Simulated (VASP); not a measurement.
# Ga2SeS3 (R-3m) in VASP: further runs, part 2 of 2

VASP 6.6.1. The steps go on from the part before.

### 3 Single point, PBE

This run uses another cell than the first one, of 23.38 Å³/atom.

Input file INCAR:

```
SYSTEM = Ga2SeS3
ALGO     = Normal         ! electronic algorithm
EDIFF    = 1E-6           ! SCF threshold, eV
ENCUT    = 520            ! plane-wave cutoff, eV
GGA      = PE             ! functional
ISIF     = 2              ! what is computed and relaxed
ISMEAR   = 0              ! smearing method
LASPH    = .True.         ! aspherical terms in the spheres
LCHARG   = .False.        ! write CHGCAR
LREAL    = .False.        ! projectors in reciprocal space
LWAVE    = .False.        ! write WAVECAR
NBANDS   = 34             ! bands
NELM     = 60             ! most SCF steps
PREC     = Accurate       ! precision mode
SIGMA    = 0.1            ! smearing width, eV
```

Input file KPOINTS:

```
k-points
0
Gamma
  6 6 6
  0 0 0
```

Input file POSCAR:

```
Ga2SeS3
1.0
    3.0260845900      1.7471107600      4.4221145400
   -3.0260845900      1.7471107600      4.4221145400
    0.0000000000     -3.4942215100      4.4221145400
Ga Se S
2 1 3
Direct
    0.6285859900      0.6285859900      0.6285859900
    0.3714140100      0.3714140100      0.3714140100
    0.0000000000      0.0000000000      0.0000000000
    0.0000000000      0.5000000000      0.0000000000
    0.5000000000      0.0000000000      0.0000000000
    0.0000000000      0.0000000000      0.5000000000
```

Potentials or basis: VASP PAW PBE potentials, release 64 (Ga_d, Se, S).

Started as:

```
> cat potpaw_PBE.64/Ga_d/POTCAR potpaw_PBE.64/Se/POTCAR potpaw_PBE.64/S/POTCAR > POTCAR
> mpirun -np 1 vasp_std > vasp.out
```

It took 2.1 min on 1 thread of Intel Xeon 8481C, shared host; peak memory 0.33 GiB.

The run converged. Its results:

- Free energy: -18.6314 eV
- Pressure: -4.0 GPa
- Largest force: 0.115 eV/Å
- Band gap on the k mesh: zero (bands 25 and 26 overlap by 1.62 eV)

Forces in eV/Å, atoms in the order of the input:
```
Ga   0.000  0.000  0.115
Ga   0.000  0.000 -0.115
Se   0.000  0.000  0.000
S    0.000  0.000  0.000
S    0.000  0.000  0.000
S    0.000  0.000  0.000
```

Stress tensor (GPa, compression positive):
```
-4.35  0.00  0.00
 0.00 -4.35  0.00
 0.00  0.00 -3.26
```

Levels at points of the mesh, in eV from the Fermi level:
| k point | band 22 | band 23 | band 24 | band 25 | band 26 | band 27 | band 28 | band 29 |
| --- | --- | --- | --- | --- | --- | --- | --- | --- |
| (0.00, 0.00, 0.00) | -2.73 | 0.30 | 0.57 | 0.57 | 0.64 | 0.64 | 0.73 | 1.88 |
| (0.50, 0.00, 0.00) | -1.87 | -1.84 | -1.36 | -1.01 | 0.56 | 1.72 | 1.78 | 2.40 |
| (0.50, 0.50, 0.00) | -1.70 | -1.42 | -1.25 | -1.22 | -1.05 | 0.77 | 2.41 | 2.49 |
| (0.50, 0.50, 0.50) | -2.00 | -2.00 | -1.57 | -0.45 | 0.37 | 0.87 | 0.87 | 1.83 |

Caveat: the cell stands under tension.

### 4 Relaxation of cell and atoms, PBE

This run uses another cell than the first one, of 21.34 Å³/atom.

Input file INCAR:

```
SYSTEM = Ga2SeS3
PREC = Accurate ; ENCUT = 600
EDIFF = 1E-6 ; ISMEAR = 0
SIGMA = 0.1 ; LREAL = .FALSE.
LASPH = .TRUE. ; NELM = 100
ALGO = Normal ; ISIF = 3
LWAVE = .FALSE. ; LCHARG = .FALSE.
GGA = PE ; IBRION = 2
NSW = 100 ; EDIFFG = -0.01
```

Input file KPOINTS:

```
Automatic mesh
0
G
  6 6 6
  0 0 0
```

Input file POSCAR:

```
Ga2SeS3
1.0
    3.4941353154      2.0173399660      3.0279331487
   -3.4941353154      2.0173399660      3.0279331487
    0.0000000000     -4.0346799287      3.0279331510
Ga Se S
2 1 3
Direct
    0.6534371660      0.6534371660      0.6534371660
    0.3465628340      0.3465628340      0.3465628340
    0.0000000000      0.0000000000      0.0000000000
    0.0000000000      0.5000000000      0.0000000000
    0.5000000000      0.0000000000      0.0000000000
    0.0000000000      0.0000000000      0.5000000000
```

Started as:

```
> cat potpaw_PBE.64/Ga_d/POTCAR potpaw_PBE.64/Se/POTCAR potpaw_PBE.64/S/POTCAR > POTCAR
> mpirun -np 1 vasp_std > vasp.out
```

Run time: 5 min. Hardware: 1 thread of Intel Xeon 8481C, shared host; peak memory 0.35 GiB.

Results (log left out):

| Quantity | Value |
| --- | --- |
| Free energy | -21.4150 eV |
| Relaxed volume | 21.27 Å³/atom |
| Relaxed cell | a = 5.040 Å, b = 5.040 Å, c = 5.040 Å, α = 87.41°, β = 87.41°, γ = 87.41° |
| Space group after relaxing (to 0.1 Å) | R-3m (No. 166) |
| Energy gained by relaxing | 0.5 meV/atom |
| Ionic steps | 5 |
| Pressure after relaxing | 0.0 GPa |
| Largest force after relaxing | 0.009 eV/Å |
| Band gap on the k mesh | zero (bands 25 and 26 overlap by 1.79 eV) |

Forces in eV/Å, atoms in the order of the input:
```
Ga   0.000  0.000 -0.009
Ga   0.000  0.000  0.009
Se   0.000  0.000  0.000
S    0.000  0.000  0.000
S    0.000  0.000  0.000
S    0.000  0.000  0.000
```

Step by step:
| step | energy change (eV) | largest force (eV/Å) | pressure (GPa) | volume (Å³) |
| --- | --- | --- | --- | --- |
| 1 | 0.0000 | 0.1323 | 0.08 | 128.06 |
| 2 | -0.0017 | 0.0766 | -0.10 | 128.27 |
| 3 | -0.0023 | 0.0286 | -0.26 | 128.45 |
| 4 | -0.0031 | 0.0136 | -0.04 | 127.80 |
| 5 | -0.0032 | 0.0089 | 0.00 | 127.63 |

Final structure:
```
Ga Se S
1.0
     3.48226    2.01048    3.03838
    -3.48226    2.01048    3.03838
     0.00000   -4.02096    3.03838
Ga Se S
2 1 3
Direct
  0.65144 0.65144 0.65144
  0.34856 0.34856 0.34856
  0.00000 0.00000 0.00000
  0.00000 0.50000 0.00000
  0.50000 0.00000 0.00000
  0.00000 0.00000 0.50000
```

Levels at points of the mesh, in eV from the Fermi level:
| k point | band 23 | band 24 | band 25 | band 26 | band 27 | band 28 |
| --- | --- | --- | --- | --- | --- | --- |
| (0.00, 0.00, 0.00) | -1.70 | -1.29 | 0.90 | 1.72 | 2.09 | 2.09 |
| (0.50, 0.00, 0.00) | -1.91 | -1.51 | -0.77 | -0.01 | 2.79 | 2.84 |
| (0.50, 0.50, 0.00) | -2.07 | -1.40 | -1.25 | -0.88 | -0.21 | 3.06 |
| (0.50, 0.50, 0.50) | -1.81 | -1.19 | -1.19 | -0.62 | -0.40 | 1.84 |

### 5 Single point, PBE

Input file INCAR:

```
PREC = Accurate
ENCUT = 500
EDIFF = 1E-6
ISMEAR = 0
SIGMA = 0.1
LREAL = False
LASPH = True
NELM = 120
ALGO = Normal
ISIF = 2
LWAVE = False
LCHARG = True
GGA = PE
LELF = True
LVHAR = True
NBANDS = 34
GGA_COMPAT = False
```

Input file KPOINTS:

```
Automatic mesh
0
Gamma
  6 6 6
```

Input file POSCAR:

```
Ga2SeS3
1.0
    3.4821514718      2.0104210907      3.0383561087
   -3.4821514718      2.0104210907      3.0383561087
    0.0000000000     -4.0208421780      3.0383561109
Ga Se S
2 1 3
Direct
    0.6514455217      0.6514455217      0.6514455217
    0.3485544783      0.3485544783      0.3485544783
    0.0000000000      0.0000000000      0.0000000000
    0.0000000000      0.5000000000      0.0000000000
    0.5000000000      0.0000000000      0.0000000000
    0.0000000000      0.0000000000      0.5000000000
```

Potentials or basis: VASP PAW PBE potentials, release 64 (Ga_d, Se, S).

Started as:

```
> cat potpaw_PBE.64/Ga_d/POTCAR potpaw_PBE.64/Se/POTCAR potpaw_PBE.64/S/POTCAR > POTCAR
> mpirun -np 1 vasp_std > vasp.out
```

OUTCAR:

```text
PREC = Accurate
   ENCUT = 500
   EDIFF = 1E-6
   ISMEAR = 0
   LREAL = False
   LASPH = True
   NELM = 120
   ISIF = 2
   GGA = PE

 ion  position               nearest neighbor table
   1  0.651  0.651  0.651-   6 2.61   5 2.61   4 2.61   2 2.76
   2  0.349  0.349  0.349-   6 2.61   5 2.61   4 2.61   1 2.76
   3  0.000  0.000  0.000-   6 2.52   6 2.52   4 2.52   5 2.52   4 2.52   5 2.52
   4  0.000  0.500  0.000-   3 2.52   3 2.52   1 2.61   2 2.61
   5  0.500  0.000  0.000-   3 2.52   3 2.52   1 2.61   2 2.61
   6  0.000  0.000  0.500-   3 2.52   3 2.52   1 2.61   2 2.61
[... 1096 lines left out ...]
  -------------------------------------------------------------------------------------
  Total        0.0036226      0.0036226      0.0025278     -0.0000000     -0.0000000      0.0000000
  in kB        0.0454780      0.0454780      0.0317345     -0.0000000     -0.0000000      0.0000000
  external PRESSURE =       0.0408969 kB  Pullay stress =       0.0000000 kB

 VOLUME and BASIS-vectors are now :
 -----------------------------------------------------------------------------
  energy-cutoff  :      500.00
  volume of cell :      127.62
      direct lattice vectors                 reciprocal lattice vectors
     3.482151472  2.010421091  3.038356109     0.143589388  0.082901372  0.109708448
    -3.482151472  2.010421091  3.038356109    -0.143589388  0.082901372  0.109708448
     0.000000000 -4.020842178  3.038356111     0.000000000 -0.165802744  0.109708448

 POSITION                                       TOTAL-FORCE (eV/Angst)
 -----------------------------------------------------------------------------------
      0.00000      0.00000      5.93797         0.000000     -0.000000     -0.010339
      0.00000      0.00000      3.17710         0.000000      0.000000      0.010339
      0.00000      0.00000      0.00000         0.000000      0.000000     -0.000000
     -1.74108      1.00521      1.51918        -0.000000      0.000000     -0.000000
      1.74108      1.00521      1.51918         0.000000     -0.000000     -0.000000
      0.00000     -2.01042      1.51918         0.000000      0.000000     -0.000000
 -----------------------------------------------------------------------------------
    total drift:                                0.000000     -0.000000     -0.000000

  FREE ENERGIE OF THE ION-ELECTRON SYSTEM (eV)
  ---------------------------------------------------
  free  energy   TOTEN  =       -21.4143194395 eV

  energy  without entropy=      -21.4006851116  energy(sigma->0) =      -21.40750228
```

OSZICAR:

```text
N       E                     dE             d eps       ncg     rms          rms(c)
DAV:   1     0.415805572499E+03    0.41581E+03   -0.21984E+04  2354   0.186E+03
DAV:   2     0.414317085242E+02   -0.37437E+03   -0.35451E+03  2432   0.491E+02
DAV:   3    -0.187789623964E+02   -0.60211E+02   -0.57883E+02  2734   0.143E+02
DAV:   4    -0.221367926905E+02   -0.33578E+01   -0.33166E+01  2636   0.353E+01
DAV:   5    -0.222433200820E+02   -0.10653E+00   -0.10622E+00  2966   0.594E+00    0.130E+01
DAV:   6    -0.214172415814E+02    0.82608E+00   -0.13276E+00  3082   0.117E+01    0.844E+00
DAV:   7    -0.214180212656E+02   -0.77968E-03   -0.59218E-01  2694   0.363E+00    0.303E+00
DAV:   8    -0.214132301387E+02    0.47911E-02   -0.50824E-02  2590   0.184E+00    0.851E-01
DAV:   9    -0.214141903248E+02   -0.96019E-03   -0.85765E-03  2790   0.617E-01    0.326E-01
DAV:  10    -0.214142385770E+02   -0.48252E-04   -0.91946E-04  2734   0.181E-01    0.125E-01
DAV:  11    -0.214143181892E+02   -0.79612E-04   -0.22330E-04  2700   0.926E-02    0.238E-02
DAV:  12    -0.214143181377E+02    0.51511E-07   -0.36377E-05  2662   0.348E-02    0.225E-02
DAV:  13    -0.214143194757E+02   -0.13380E-05   -0.58459E-06  2406   0.122E-02    0.390E-03
DAV:  14    -0.214143194395E+02    0.36206E-07   -0.45451E-07  1336   0.417E-03
   1 F= -.21414319E+02 E0= -.21407502E+02  d E =-.136343E-01
```

It took 3.8 min on 1 thread of Intel Xeon (Emerald Rapids), shared host; peak memory 0.31 GiB.

What came out:

| Quantity | Value |
| --- | --- |
| Free energy | -21.4143 eV |
| Pressure | 0.0 GPa |
| Largest force | 0.010 eV/Å |
| Band gap on the k mesh | zero (bands 25 and 26 overlap by 1.79 eV) |

Forces on the atoms (eV/Å):
```
Ga   0.000  0.000 -0.010
Ga   0.000  0.000  0.010
Se   0.000  0.000  0.000
S    0.000  0.000  0.000
S    0.000  0.000  0.000
S    0.000  0.000  0.000
```

### 6 Overview

```tsv
task	cell	cutoff (eV)	gap on the mesh (eV)	pressure (GPa)	largest force (eV/Å)
single point	a = 5.040 Å, angles 87.4°, 6 atoms, atomic positions A	520	none	0.0	0.01
single point	a = 5.636 Å, angles 64.9°, 6 atoms, atomic positions B	520	none	-4.0	0.12
relaxation of cell and atoms	relaxed from a = 5.045 Å, angles 87.7°, 6 atoms, atomic positions C	600	none	0.0	0.01
single point	a = 5.040 Å, angles 87.4°, 6 atoms, atomic positions A	500	none	0.0	0.01
```

Alike in all rows: level PBE; potentials or basis VASP PAW PBE potentials, release 64 (Ga_d, Se, S); no spin polarisation; k mesh 6 × 6 × 6; smearing gaussian 0.1 eV.

Caveats: the cell stands under tension (at least some runs).

Total energies depend on the potentials used, so only differences within one code and one set of settings carry meaning.
